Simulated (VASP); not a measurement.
# Sb2S3 (Pnma) in VASP: single point with PBE+D3(BJ)

Aim: the single point of Sb2S3 with PBE+D3(BJ).

Everything below comes from runs of VASP 6.6.1. Logs are shortened: lines on timing, memory, paths and dates and some standing lists are left out, and cuts for length are marked.

## (1) The cell of the first run

The structure is orthorhombic, space group Pnma (No. 62). The conventional cell has a = 11.180 Å, b = 3.845 Å, c = 10.916 Å, α = 90.00°, β = 90.00°, γ = 90.00°. Sb (site symmetry m) has 7 S at 2.50 to 3.29 Å within 3.3 Å. Within 3.5 Å of Sb (site symmetry m) lie 7 S at 2.57 to 3.47 Å. Within 4.0 Å of S (site symmetry m) lie 5 Sb at 2.57 to 3.29 Å and 9 S at 3.31 to 3.95 Å. Within 3.3 Å of S (site symmetry m) lie 5 Sb at 2.50 to 3.01 Å. Within 3.6 Å of S (site symmetry m) lie 4 Sb at 2.57 to 3.47 Å and 5 S at 3.31 to 3.57 Å.

## (2) Single point, PBE+D3(BJ)

Input file INCAR:

```
PREC = Accurate ; ENCUT = 500
EDIFF = 1E-6 ; ISMEAR = 0
SIGMA = 0.02 ; LREAL = False
LASPH = True ; NELM = 120
ALGO = Normal ; ISIF = 2
LWAVE = False ; LCHARG = False
GGA = PE ; IVDW = 12
NBANDS = 72 ; GGA_COMPAT = False
```

Input file KPOINTS:

```
Automatic mesh
0
Gamma
  2 6 2
```

Input file POSCAR:

```
Sb2S3
1.0
   11.1800182991      0.0000000000      0.0000000000
    0.0000000000      3.8452714357      0.0000000000
    0.0000000000      0.0000000000     10.9160242272
Sb S
8 12
Direct
    0.8455512300      0.7500000000      0.4658838029
    0.1544487700      0.2500000000      0.5341161971
    0.6544487700      0.2500000000      0.9658838029
    0.3455512300      0.7500000000      0.0341161971
    0.9790125468      0.2500000000      0.1738700913
    0.0209874532      0.7500000000      0.8261299087
    0.5209874532      0.7500000000      0.6738700913
    0.4790125468      0.2500000000      0.3261299087
    0.8753906844      0.7500000000      0.0587232822
    0.1246093156      0.2500000000      0.9412767178
    0.6246093156      0.2500000000      0.5587232822
    0.3753906844      0.7500000000      0.4412767178
    0.0502946802      0.7500000000      0.3731051120
    0.9497053198      0.2500000000      0.6268948880
    0.4497053198      0.2500000000      0.8731051120
    0.5502946802      0.7500000000      0.1268948880
    0.2888951687      0.2500000000      0.1938726671
    0.7111048313      0.7500000000      0.8061273329
    0.2111048313      0.7500000000      0.6938726671
    0.7888951687      0.2500000000      0.3061273329
```

Potentials or basis: VASP PAW PBE potentials, release 64 (Sb, S).

Started as:

```
$ cat potpaw_PBE.64/Sb/POTCAR potpaw_PBE.64/S/POTCAR > POTCAR
$ mpirun -np 1 vasp_std > vasp.out
```

OUTCAR:

```text
PREC = Accurate
   ENCUT = 500
   EDIFF = 1E-6
   ISMEAR = 0
   LREAL = False
   LASPH = True
   NELM = 120
   ISIF = 2
   GGA = PE
   IVDW = 12
 IVDW          = 12

 ion  position               nearest neighbor table
   1  0.846  0.750  0.466-  13 2.50  20 2.67  20 2.67  14 2.85  14 2.85
   2  0.154  0.250  0.534-  14 2.50  19 2.67  19 2.67  13 2.85  13 2.85
   3  0.654  0.250  0.966-  15 2.50  18 2.67  18 2.67  16 2.85  16 2.85
   4  0.346  0.750  0.034-  16 2.50  17 2.67  17 2.67  15 2.85  15 2.85
   5  0.979  0.250  0.174-  20 2.57   9 2.57   9 2.57  13 3.01  13 3.01  10 3.02
   6  0.021  0.750  0.826-  19 2.57  10 2.57  10 2.57  14 3.01  14 3.01   9 3.02
   7  0.521  0.750  0.674-  18 2.57  11 2.57  11 2.57  15 3.01  15 3.01  12 3.02
   8  0.479  0.250  0.326-  17 2.57  12 2.57  12 2.57  16 3.01  16 3.01  11 3.02
   9  0.875  0.750  0.059-   5 2.57   5 2.57   6 3.02
  10  0.125  0.250  0.941-   6 2.57   6 2.57   5 3.02
  11  0.625  0.250  0.559-   7 2.57   7 2.57   8 3.02
  12  0.375  0.750  0.441-   8 2.57   8 2.57   7 3.02
  13  0.050  0.750  0.373-   1 2.50   2 2.85   2 2.85   5 3.01   5 3.01
  14  0.950  0.250  0.627-   2 2.50   1 2.85   1 2.85   6 3.01   6 3.01
  15  0.450  0.250  0.873-   3 2.50   4 2.85   4 2.85   7 3.01   7 3.01
  16  0.550  0.750  0.127-   4 2.50   3 2.85   3 2.85   8 3.01   8 3.01
  17  0.289  0.250  0.194-   8 2.57   4 2.67   4 2.67
  18  0.711  0.750  0.806-   7 2.57   3 2.67   3 2.67
  19  0.211  0.750  0.694-   6 2.57   2 2.67   2 2.67
  20  0.789  0.250  0.306-   5 2.57   1 2.67   1 2.67

  LATTYP: Found a simple orthorhombic cell.
 ALAT       =     3.8452714357
 B/A-ratio  =     2.8388175997
 C/A-ratio  =     2.9074718095

  Lattice vectors:

 A1 = (   0.0000000000,   3.8452714357,   0.0000000000)
 A2 = (   0.0000000000,   0.0000000000,  10.9160242272)
 A3 = (  11.1800182991,   0.0000000000,   0.0000000000)

Analysis of symmetry for initial positions (statically):
=====================================================================
 Subroutine PRICEL returns:
 Original cell was already a primitive cell.

 Routine SETGRP: Setting up the symmetry group for a
 simple orthorhombic supercell.

 Subroutine GETGRP returns: Found  8 space group operations
 (whereof  2 operations were pure point group operations)
 out of a pool of  8 trial point group operations.

The static configuration has the point symmetry S_2 .
 The point group associated with its full space group is D_2h.

Analysis of symmetry for dynamics (positions and initial velocities):
[... 146 lines left out ...]
   ISYM   =      2    0-nonsym 1-usesym 2-fastsym
   POTIM  = 0.5000    time-step for ionic-motion
   TEBEG  =    0.0;   TEEND  =   0.0 temperature during run
   PSTRESS=    0.0 pullay stress
   NELECT =     112.0000    total number of electrons
   NUPDOWN=      -1.0000    fix difference up-down
   EMIN   =  10.00;   EMAX   =-10.00  energy-range for DOS
   EFERMI =   0.00;   METHOD = LEGACY
   ISMEAR =     0;   SIGMA  =   0.02  broadening in eV -4-tet -1-fermi 0-gaus
   EFERMI_NEDOS =   21; number of points for ismear=-14 and -15
   IALGO  =     38    algorithm
   IMIX   =      4    mixing-type and parameters
     AMIX     =   0.40;   BMIX     =  1.00
     AMIX_MAG =   1.60;   BMIX_MAG =  1.00
  volume/ion in A,a.u.               =      23.46       158.34
  Fermi-wavevector in a.u.,A,eV,Ry     =   1.015476  1.918971 14.030202  1.031191
  Thomas-Fermi vector in A             =   2.148764
   LORBIT       =      0    0 simple, 1 ext, 2 COOP (PROOUT), +10 PAW based schemes
   GGA     = PE    functional components
   LHFCALC =     F    Hartree Fock is set to
   AEXX    =    0.0000 exact exchange contribution
   IVDW    =    12    specifies the selected vdW correction
   LEPSILON=     F    determine dielectric tensor
   LRPA    =     F    only Hartree local field effects (RPA)
 non-spin polarized calculation
 Gauss-broadening in eV      SIGMA  =   0.02
  energy-cutoff  :      500.00
  volume of cell :      469.28
 maximum number of plane-waves:     12008
 NGX is ok and might be reduce to    84

 number of electron     111.9999988 magnetization

 Free energy of the ion-electron system (eV)
  ---------------------------------------------------
  ext. energy  EPLUGINS =         0.00000000
  ---------------------------------------------------
  free energy    TOTEN  =       -87.38379642 eV

  energy without entropy =      -87.38379642  energy(sigma->0) =      -87.38379642

 E-fermi :   5.8468     XC(G=0):  -9.6431

 val. band max:        5.7113757460   @ k =   0.0000   0.0000   0.0000
 cond. band min:       6.9257461008   @ k =   0.0000   0.0000   0.0000
 fundamental gap:      1.2143703548
 Fermi energy:         5.8468420364

 k-point     1 :       0.0000    0.0000    0.0000
  band No.  band energies     occupation
      1      -8.6781      2.00000
      2      -8.3315      2.00000
      3      -7.8805      2.00000
      4      -7.7772      2.00000
      5      -7.7158      2.00000
      6      -7.4254      2.00000
[... 1125 lines left out ...]
     67       9.1582      0.00000
     68       9.1582      0.00000
 [bands above 68 left out]

------------------------ aborting loop because EDIFF is reached ----------------------------------------

 Edisp (eV)   -7.61693

 E8    (eV) :    -3.1559

  FORCE on cell =-STRESS in cart. coord.  units (eV):
  Direction    XX          YY          ZZ          XY          YZ          ZX
  --------------------------------------------------------------------------------------
  -------------------------------------------------------------------------------------
  Total      -0.30232    -0.43496    -0.16481     0.00000    -0.00000     0.00000
  in kB      -1.03217    -1.48499    -0.56267     0.00000    -0.00000     0.00000
  external pressure =       -1.03 kB  Pullay stress =        0.00 kB

 VOLUME and BASIS-vectors are now :
 -----------------------------------------------------------------------------
  energy-cutoff  :      500.00
  volume of cell :      469.28
      direct lattice vectors                 reciprocal lattice vectors
    11.180018299  0.000000000  0.000000000     0.089445292  0.000000000  0.000000000
     0.000000000  3.845271436  0.000000000     0.000000000  0.260059665  0.000000000
     0.000000000  0.000000000 10.916024227     0.000000000  0.000000000  0.091608445

 POSITION                                       TOTAL-FORCE (eV/Angst)
 -----------------------------------------------------------------------------------
      9.45328      2.88395      5.08560        -0.000497      0.000000     -0.010762
      1.72674      0.96132      5.83043         0.000497      0.000000      0.010762
      7.31675      0.96132     10.54361         0.000497      0.000000     -0.010762
      3.86327      2.88395      0.37241        -0.000497      0.000000      0.010762
     10.94538      0.96132      1.89797         0.002305      0.000000     -0.004335
      0.23464      2.88395      9.01805        -0.002305      0.000000      0.004335
[... 12 lines left out ...]
      2.36016      2.88395      7.57433         0.001618      0.000000     -0.015693
      8.81986      0.96132      3.34169        -0.001618     -0.000000      0.015693
 -----------------------------------------------------------------------------------
    total drift:                                0.000000     -0.000000     -0.000000

  FREE ENERGIE OF THE ION-ELECTRON SYSTEM (eV)
  ---------------------------------------------------
  free  energy   TOTEN  =       -95.0007265435 eV

  energy  without entropy=      -95.0007265435  energy(sigma->0) =      -95.00072654
```

OSZICAR:

```text
N       E                     dE             d eps       ncg     rms          rms(c)
DAV:   1     0.709334401564E+03    0.70933E+03   -0.42111E+04  2304   0.127E+03
DAV:   2    -0.831046822155E+01   -0.71764E+03   -0.68757E+03  2856   0.224E+02
DAV:   3    -0.889093045604E+02   -0.80599E+02   -0.78904E+02  2792   0.819E+01
DAV:   4    -0.914423317818E+02   -0.25330E+01   -0.25051E+01  2912   0.154E+01
DAV:   5    -0.915400693242E+02   -0.97738E-01   -0.97544E-01  2904   0.296E+00    0.208E+01
DAV:   6    -0.873465897377E+02    0.41935E+01   -0.99529E+00  2592   0.831E+00    0.152E+01
DAV:   7    -0.874063918543E+02   -0.59802E-01   -0.26430E+00  2912   0.394E+00    0.530E+00
DAV:   8    -0.873797901527E+02    0.26602E-01   -0.22891E-01  2768   0.144E+00    0.181E+00
DAV:   9    -0.873828363125E+02   -0.30462E-02   -0.29122E-02  2816   0.646E-01    0.441E-01
DAV:  10    -0.873832339957E+02   -0.39768E-03   -0.34739E-03  2728   0.190E-01    0.180E-01
DAV:  11    -0.873836091016E+02   -0.37511E-03   -0.49368E-04  2856   0.813E-02    0.767E-02
DAV:  12    -0.873837274404E+02   -0.11834E-03   -0.11824E-04  2672   0.345E-02    0.341E-02
DAV:  13    -0.873837864890E+02   -0.59049E-04   -0.57738E-05  2584   0.241E-02    0.151E-02
DAV:  14    -0.873837940622E+02   -0.75732E-05   -0.82662E-06  2720   0.878E-03    0.973E-03
DAV:  15    -0.873837963423E+02   -0.22801E-05   -0.20842E-06  1944   0.439E-03    0.230E-03
DAV:  16    -0.873837964244E+02   -0.82126E-07   -0.23275E-07  1632   0.153E-03
   1 F= -.95000727E+02 E0= -.95000727E+02  d E =-.559465E-23
```

stdout:

```text
POSCAR found type information on POSCAR SbS
 POSCAR found :  2 types and      20 ions
 scaLAPACK will be used
 -----------------------------------------------------------------------------
|                                                                             |
|                                                                             |
|     You have a (more or less) 'large supercell' and for larger cells it     |
|     might be more efficient to use real-space projection operators.         |
|     Therefore, try LREAL= Auto in the INCAR file.                           |
|     Mind: For very accurate calculation, you might also keep the            |
|     reciprocal projection scheme (i.e. LREAL=.FALSE.).                      |
|                                                                             |
 -----------------------------------------------------------------------------

 LDA part: xc-table for (Slater+PW92), standard interpolation
 POSCAR, INCAR and KPOINTS ok, starting setup
 FFT: planning ... GRIDC
 FFT: planning ... GRID_SOFT
 FFT: planning ... GRID
 WAVECAR not read
 entering main loop
```

Wall time 21 min (1 thread of Intel Xeon 8259CL, shared host); peak memory 0.69 GiB.

What came out:

```yaml
Free_energy: -95.0007 eV
Pressure: -0.1 GPa
Largest_force: 0.016 eV/Å
Band_gap_on_the_k_mesh: 1.21 eV
Dispersion_energy_per_atom: -0.381 eV
```

Forces on the atoms (eV/Å):
```
Sb   0.000  0.000 -0.011
Sb   0.000  0.000  0.011
Sb   0.000  0.000 -0.011
Sb   0.000  0.000  0.011
Sb   0.002  0.000 -0.004
Sb  -0.002  0.000  0.004
Sb  -0.002  0.000 -0.004
Sb   0.002  0.000  0.004
S   -0.007  0.000 -0.011
S    0.007  0.000  0.011
S    0.007  0.000 -0.011
S   -0.007  0.000  0.011
S    0.005  0.000 -0.003
S   -0.005  0.000  0.003
S   -0.005  0.000 -0.003
S    0.005  0.000  0.003
S   -0.002  0.000 -0.016
S    0.002  0.000  0.016
S    0.002  0.000 -0.016
S   -0.002  0.000  0.016
```

Caveat: spin-orbit coupling is left out, which moves the levels of the heavy elements.
